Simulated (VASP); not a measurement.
## Rb3Sn: single point with PBE

Rb3Sn:

```xyz
4
Lattice="0.0000 4.6586 4.6586 4.6586 0.0000 4.6586 4.6586 4.6586 0.0000" Properties=species:S:1:pos:R:3 pbc="T T T"
Rb    2.3293    2.3293    2.3293
Rb    6.9879    6.9879    6.9879
Rb    4.6586    4.6586    4.6586
Sn    0.0000    0.0000    0.0000
```

```json
{
 "Program": "VASP 6.6.1",
 "Task": "single point",
 "Functional": "PBE",
 "Potentials or basis": "VASP PAW PBE potentials, release 64 (Rb_sv, Sn_d)",
 "Cutoff": "500 eV",
 "k mesh": "1 × 1 × 1, shifted",
 "Occupations": "fermi-dirac, width 0.136057 eV",
 "Spin": "collinear spin",
 "Starting moments": "[0.0, 0.0, 0.0, 0.64] μB",
 "Dipole correction": "no",
 "Further INCAR settings": "ALGO = Normal; EDIFF = 1e-06; NBANDS = 32"
}
```

The pressure is -0.7 GPa, the net moment is 0.61 μB per cell and the site moments are Rb +0.01, +0.00 (each value once); Sn +0.17 μB. The valence electrons inside the program's atomic spheres are Rb 7.31, 7.30 (each value once); Sn 12.13.

Levels at points of the mesh, in eV from the Fermi level:
Spin up:
| k point | band 18 | band 19 | band 20 | band 21 | band 22 | band 23 | band 24 | band 25 |
| --- | --- | --- | --- | --- | --- | --- | --- | --- |
| (0.00, 0.00, 0.50) | -6.05 | -1.36 | -0.30 | -0.30 | 1.59 | 2.37 | 2.57 | 2.57 |
Spin down:
```tsv
k point	band 19	band 20	band 21	band 22	band 23	band 24
(0.00, 0.00, 0.50)	-1.19	-0.05	-0.05	1.65	2.41	2.66
```

Run time: 91 s on 1 thread of Intel Xeon 8481C (shared host), peak memory 0.38 GiB.

Caveat: the k points lie up to 1.17 Å⁻¹ apart, too coarse for converged energies, forces and pressures; a moment this small can come from the mesh or the smearing; spin-orbit coupling is left out, which moves the levels of the heavy elements.
